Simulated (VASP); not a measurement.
# Yb3InC (Pm-3m) in VASP: notebook

Yb3InC is run at these levels: PBE; tasks: single point.

Program: VASP 6.6.1. These are calculated values, not measurements. Logs are shortened: lines on timing, memory, paths and dates and some standing lists are left out, and cuts for length are marked.

## 1. The cell of the first run

The structure is cubic, space group Pm-3m (No. 221). Conventional cell: a = 5.063 Å, b = 5.063 Å, c = 5.063 Å, α = 90.00°, β = 90.00°, γ = 90.00°. Within 3.3 Å of Yb (site symmetry 4/mmm) lie 2 C at 2.53 Å. In (site symmetry m-3m) has 12 Yb at 3.58 Å and 8 C at 4.38 Å within 4.7 Å. Within 3.3 Å of C (site symmetry m-3m) lie 6 Yb at 2.53 Å.

## 2. Single point, PBE

INCAR reads:

```
PREC = Accurate
ENCUT = 520
EDIFF = 1E-6
ISMEAR = 0
SIGMA = 0.15
LREAL = F
LASPH = T
NELM = 60
ALGO = Normal
ISIF = 2
LWAVE = F
LCHARG = T
GGA = PE
LELF = T
LVHAR = T
NBANDS = 52
```

KPOINTS reads:

```
Automatic mesh
0
Gamma
  5 5 5
```

POSCAR reads:

```
Yb3InC
1.0
    5.0632500000      0.0000000000      0.0000000000
    0.0000000000      5.0632500000      0.0000000000
    0.0000000000      0.0000000000      5.0632500000
Yb In C
3 1 1
Direct
    0.5000000000      0.0000000000      0.5000000000
    0.0000000000      0.5000000000      0.5000000000
    0.5000000000      0.5000000000      0.0000000000
    0.0000000000      0.0000000000      0.0000000000
    0.5000000000      0.5000000000      0.5000000000
```

Potentials or basis: VASP PAW PBE potentials, release 64 (Yb, In_d, C).

Launch:

```sh
cat potpaw_PBE.64/Yb/POTCAR potpaw_PBE.64/In_d/POTCAR potpaw_PBE.64/C/POTCAR > POTCAR
mpirun -np 1 vasp_std > vasp.out
```

OUTCAR:

```text
PREC = Accurate
   ENCUT = 520
   EDIFF = 1E-6
   ISMEAR = 0
   LREAL = F
   LASPH = T
   NELM = 60
   ISIF = 2
   GGA = PE

 ion  position               nearest neighbor table
   1  0.500  0.000  0.500-   5 2.53   5 2.53   4 3.58   2 3.58   3 3.58   4 3.58   2 3.58   3 3.58
                             3 3.58   3 3.58   2 3.58   4 3.58   4 3.58   2 3.58
   2  0.000  0.500  0.500-   5 2.53   5 2.53   4 3.58   1 3.58   3 3.58   4 3.58   1 3.58   4 3.58
                             4 3.58   1 3.58   3 3.58   3 3.58   3 3.58   1 3.58
   3  0.500  0.500  0.000-   5 2.53   5 2.53   4 3.58   1 3.58   1 3.58   2 3.58   2 3.58   1 3.58
                             4 3.58   1 3.58   2 3.58   4 3.58   2 3.58   4 3.58
   4  0.000  0.000  0.000-   1 3.58   2 3.58   3 3.58   1 3.58   2 3.58   2 3.58   3 3.58   2 3.58
                             1 3.58   3 3.58   1 3.58   3 3.58
   5  0.500  0.500  0.500-   1 2.53   2 2.53   3 2.53   3 2.53   1 2.53   2 2.53

  LATTYP: Found a simple cubic cell.
 ALAT       =     5.0632500000

  Lattice vectors:

 A1 = (   5.0632500000,   0.0000000000,   0.0000000000)
 A2 = (   0.0000000000,   5.0632500000,   0.0000000000)
 A3 = (   0.0000000000,   0.0000000000,   5.0632500000)

Analysis of symmetry for initial positions (statically):
=====================================================================
 Subroutine PRICEL returns:
 Original cell was already a primitive cell.

 Routine SETGRP: Setting up the symmetry group for a
 simple cubic supercell.

 Subroutine GETGRP returns: Found 48 space group operations
 (whereof 48 operations were pure point group operations)
 out of a pool of 48 trial point group operations.

The static configuration has the point symmetry O_h .

Analysis of symmetry for dynamics (positions and initial velocities):
=====================================================================
 Subroutine PRICEL returns:
 Original cell was already a primitive cell.

 Routine SETGRP: Setting up the symmetry group for a
 simple cubic supercell.

 Subroutine GETGRP returns: Found 48 space group operations
 (whereof 48 operations were pure point group operations)
 out of a pool of 48 trial point group operations.

The dynamic configuration has the point symmetry O_h .

 Subroutine INISYM returns: Found 48 space group operations
 (whereof 48 operations are pure point group operations),
 and found     1 'primitive' translations

----------------------------------------------------------------------------------------

                                     Primitive cell

  volume of cell :     129.8040

  direct lattice vectors                    reciprocal lattice vectors
     5.063250000  0.000000000  0.000000000     0.197501605  0.000000000  0.000000000
     0.000000000  5.063250000  0.000000000     0.000000000  0.197501605  0.000000000
     0.000000000  0.000000000  5.063250000     0.000000000  0.000000000  0.197501605

  length of vectors
     5.063250000  5.063250000  5.063250000     0.197501605  0.197501605  0.197501605

  position of ions in fractional coordinates (direct lattice)
     0.500000000  0.000000000  0.500000000
     0.000000000  0.500000000  0.500000000
     0.500000000  0.500000000  0.000000000
     0.000000000  0.000000000  0.000000000
     0.500000000  0.500000000  0.500000000

  ion indices of the primitive-cell ions
   primitive index   ion index
                 1           1
                 2           2
                 3           3
                 4           4
                 5           5

----------------------------------------------------------------------------------------

 KPOINTS: Automatic mesh

Automatic generation of k-mesh.
 Grid dimensions read from file:
 generate k-points for:    5    5    5

 Generating k-lattice:

  Cartesian coordinates                     Fractional coordinates (reciprocal lattice)
     0.039500321  0.000000000  0.000000000     0.200000000  0.000000000  0.000000000
     0.000000000  0.039500321  0.000000000     0.000000000  0.200000000  0.000000000
     0.000000000  0.000000000  0.039500321     0.000000000  0.000000000  0.200000000

  Length of vectors
     0.039500321  0.039500321  0.039500321

  Shift w.r.t. Gamma in fractional coordinates (k-lattice)
     0.000000000  0.000000000  0.000000000

 Subroutine IBZKPT returns following result:
 ===========================================

 Found     10 irreducible k-points:

 Following reciprocal coordinates:
            Coordinates               Weight
  0.000000  0.000000  0.000000      1.000000
  0.200000  0.000000  0.000000      6.000000
  0.400000  0.000000  0.000000      6.000000
  0.200000  0.200000  0.000000     12.000000
  0.400000  0.200000  0.000000     24.000000
  0.400000  0.400000  0.000000     12.000000
  0.200000  0.200000  0.200000      8.000000
  0.400000  0.200000  0.200000     24.000000
  0.400000  0.400000  0.200000     24.000000
  0.400000  0.400000  0.400000      8.000000
   k-points           NKPTS =     10   k-points in BZ     NKDIM =     10   number of bands    NBANDS=     52
   number of dos      NEDOS =    301   number of ions     NIONS =      5
   total plane-waves  NPLWV =  64000
   dimension x,y,z NGX =    40 NGY =   40 NGZ =   40
   dimension x,y,z NGXF=    80 NGYF=   80 NGZF=   80
   ions per type =               3   1   1
   NGX,Y,Z   is equivalent  to a cutoff of  13.13, 13.13, 13.13 a.u.
   NGXF,Y,Z  is equivalent  to a cutoff of  26.27, 26.27, 26.27 a.u.
 SYSTEM =  unknown system
   PREC   = accura    normal or accurate (medium, high low for compatibility)
   ISTART =      0    job   : 0-new  1-cont  2-samecut
   ICHARG =      2    charge: 1-file 2-atom 10-const
   ISPIN  =      1    spin polarized calculation?
   LNONCOLLINEAR =      F non collinear calculations
   LSORBIT =      F    spin-orbit coupling
   LASPH  =      T    aspherical Exc in radial PAW
   ENCUT  =  520.0 eV  38.22 Ry    6.18 a.u.   9.41  9.41  9.41*2*pi/ulx,y,z
   NELM   =     60;   NELMIN=  2; NELMDL= -5     # of ELM steps
   EDIFF  = 0.1E-05   stopping-criterion for ELM
   LREAL  =      F    real-space projection
   EDIFFG = 0.1E-04   stopping-criterion for IOM
   NSW    =      0    number of steps for IOM
   IBRION =     -1    ionic relax: 0-MD 1-quasi-New 2-CG
   NFREE  =      0    steps in history (QN), initial steepest desc. (CG)
   ISIF   =      2    stress and relaxation
   ISYM   =      2    0-nonsym 1-usesym 2-fastsym
   POTIM  = 0.5000    time-step for ionic-motion
   TEBEG  =    0.0;   TEEND  =   0.0 temperature during run
   PSTRESS=    0.0 pullay stress
   NELECT =      89.0000    total number of electrons
   NUPDOWN=      -1.0000    fix difference up-down
   EMIN   =  10.00;   EMAX   =-10.00  energy-range for DOS
   EFERMI =   0.00;   METHOD = LEGACY
   ISMEAR =     0;   SIGMA  =   0.15  broadening in eV -4-tet -1-fermi 0-gaus
   EFERMI_NEDOS =   21; number of points for ismear=-14 and -15
   IALGO  =     38    algorithm
   IMIX   =      4    mixing-type and parameters
     AMIX     =   0.40;   BMIX     =  1.00
     AMIX_MAG =   1.60;   BMIX_MAG =  1.00
  volume/ion in A,a.u.               =      25.96       175.19
  Fermi-wavevector in a.u.,A,eV,Ry     =   1.443584  2.727979 28.353663  2.083935
  Thomas-Fermi vector in A             =   2.561975
   LORBIT       =      0    0 simple, 1 ext, 2 COOP (PROOUT), +10 PAW based schemes
   GGA     = PE    functional components
   LHFCALC =     F    Hartree Fock is set to
   AEXX    =    0.0000 exact exchange contribution
   IVDW    =     0    specifies the selected vdW correction
   LEPSILON=     F    determine dielectric tensor
   LRPA    =     F    only Hartree local field effects (RPA)
 non-spin polarized calculation
 Gauss-broadening in eV      SIGMA  =   0.15
  energy-cutoff  :      520.00
  volume of cell :      129.80
 maximum number of plane-waves:      3519
 NGX is ok and might be reduce to    40
   NGX = 19   NGY = 19   NGZ = 19

 number of electron      89.0000076 magnetization

 Free energy of the ion-electron system (eV)
  ---------------------------------------------------
  ext. energy  EPLUGINS =         0.00000000
  ---------------------------------------------------
  free energy    TOTEN  =       -23.41061527 eV

  energy without entropy =      -23.26955385  energy(sigma->0) =      -23.34008456

 E-fermi :   2.6880     XC(G=0): -10.0993

 val. band max:        2.6736753743   @ k =   0.4000   0.0000   0.0000
 cond. band min:       2.7148473666   @ k =   0.2000   0.0000   0.0000
 fundamental gap:      0.0411719923
 Fermi energy:         2.6879850447

 k-point     1 :       0.0000    0.0000    0.0000
  band No.  band energies     occupation
      1     -48.7167      2.00000
      2     -48.6903      2.00000
      3     -48.6903      2.00000
      4     -21.1384      2.00000
      5     -21.1384      2.00000
      6     -21.1384      2.00000
[... 44 lines left out ...]
     51       4.7343      0.00000
     52       5.5103      0.00000

 k-point     2 :       0.2000    0.0000    0.0000
  band No.  band energies     occupation
      1     -48.7145      2.00000
      2     -48.6925      2.00000
      3     -48.6903      2.00000
      4     -21.1222      2.00000
      5     -21.1222      2.00000
      6     -21.1163      2.00000
[... 44 lines left out ...]
     51       5.5361      0.00000
     52       6.7346      0.00000

 k-point     3 :       0.4000    0.0000    0.0000
  band No.  band energies     occupation
      1     -48.7093      2.00000
      2     -48.6976      2.00000
      3     -48.6902      2.00000
      4     -21.0878      2.00000
      5     -21.0878      2.00000
      6     -21.0665      2.00000
[... 44 lines left out ...]
     51       6.3131      0.00000
     52       6.6418      0.00000

 k-point     4 :       0.2000    0.2000    0.0000
  band No.  band energies     occupation
      1     -48.7124      2.00000
      2     -48.6933      2.00000
      3     -48.6915      2.00000
      4     -21.1343      2.00000
      5     -21.1061      2.00000
      6     -21.0796      2.00000
[... 44 lines left out ...]
     51       5.6674      0.00000
     52       7.1479      0.00000

 k-point     5 :       0.4000    0.2000    0.0000
  band No.  band energies     occupation
      1     -48.7076      2.00000
      2     -48.6977      2.00000
      3     -48.6919      2.00000
      4     -21.1152      2.00000
      5     -21.0712      2.00000
      6     -21.0658      2.00000
[... 44 lines left out ...]
     51       6.0140      0.00000
     52       6.4802      0.00000

 k-point     6 :       0.4000    0.4000    0.0000
  band No.  band energies     occupation
      1     -48.7033      2.00000
      2     -48.6982      2.00000
      3     -48.6956      2.00000
      4     -21.1462      2.00000
      5     -21.0624      2.00000
      6     -21.0365      2.00000
[... 44 lines left out ...]
     51       5.6776      0.00000
     52       6.6708      0.00000

 k-point     7 :       0.2000    0.2000    0.2000
  band No.  band energies     occupation
      1     -48.7106      2.00000
      2     -48.6933      2.00000
      3     -48.6933      2.00000
      4     -21.1503      2.00000
      5     -21.0838      2.00000
      6     -21.0838      2.00000
[... 44 lines left out ...]
     51       5.8311      0.00000
     52       6.1359      0.00000

 k-point     8 :       0.4000    0.2000    0.2000
  band No.  band energies     occupation
      1     -48.7062      2.00000
      2     -48.6977      2.00000
      3     -48.6933      2.00000
      4     -21.1356      2.00000
      5     -21.0933      2.00000
      6     -21.0908      2.00000
[... 44 lines left out ...]
     51       5.9845      0.00000
     52       6.4740      0.00000

 k-point     9 :       0.4000    0.4000    0.2000
  band No.  band energies     occupation
      1     -48.7026      2.00000
      2     -48.6982      2.00000
      3     -48.6963      2.00000
      4     -21.1498      2.00000
      5     -21.1272      2.00000
      6     -21.0965      2.00000
[... 44 lines left out ...]
     51       5.6953      0.00000
     52       6.6884      0.00000

 k-point    10 :       0.4000    0.4000    0.4000
  band No.  band energies     occupation
      1     -48.7007      2.00000
      2     -48.6982      2.00000
      3     -48.6982      2.00000
      4     -21.1850      2.00000
      5     -21.1414      2.00000
      6     -21.1414      2.00000
[... 44 lines left out ...]
     51       5.8344      0.00000
     52       6.2149      0.00000

------------------------ aborting loop because EDIFF is reached ----------------------------------------

  FORCE on cell =-STRESS in cart. coord.  units (eV):
  Direction    XX          YY          ZZ          XY          YZ          ZX
  --------------------------------------------------------------------------------------
  -------------------------------------------------------------------------------------
  Total       -3.1978378     -3.1978378     -3.1978378      0.0000000      0.0000000     -0.0000000
  in kB      -39.4710696    -39.4710696    -39.4710696      0.0000000      0.0000000     -0.0000000
  external PRESSURE =     -39.4710696 kB  Pullay stress =       0.0000000 kB

 VOLUME and BASIS-vectors are now :
 -----------------------------------------------------------------------------
  energy-cutoff  :      520.00
  volume of cell :      129.80
      direct lattice vectors                 reciprocal lattice vectors
     5.063250000  0.000000000  0.000000000     0.197501605  0.000000000  0.000000000
     0.000000000  5.063250000  0.000000000     0.000000000  0.197501605  0.000000000
     0.000000000  0.000000000  5.063250000     0.000000000  0.000000000  0.197501605

 POSITION                                       TOTAL-FORCE (eV/Angst)
 -----------------------------------------------------------------------------------
      2.53163      0.00000      2.53163         0.000000      0.000000      0.000000
      0.00000      2.53163      2.53163         0.000000      0.000000      0.000000
      2.53163      2.53163      0.00000         0.000000      0.000000      0.000000
      0.00000      0.00000      0.00000         0.000000      0.000000      0.000000
      2.53163      2.53163      2.53163         0.000000      0.000000      0.000000
 -----------------------------------------------------------------------------------
    total drift:                               -0.000000     -0.000000     -0.000000

  FREE ENERGIE OF THE ION-ELECTRON SYSTEM (eV)
  ---------------------------------------------------
  free  energy   TOTEN  =       -23.4106152690 eV

  energy  without entropy=      -23.2695538542  energy(sigma->0) =      -23.34008456
```

Wall time 3.4 min (1 thread of Intel Xeon Platinum 8559C (Emerald Rapids), shared host); peak memory 0.26 GiB.

What came out:

```
Free energy : -23.4106 eV
Pressure    : -3.9 GPa
```

Caveat: spin-orbit coupling is left out, which moves the levels of the heavy elements; without U or exact exchange the f levels are misplaced, which can close gaps and shift moments and volumes.

[end of part 1 of 2]
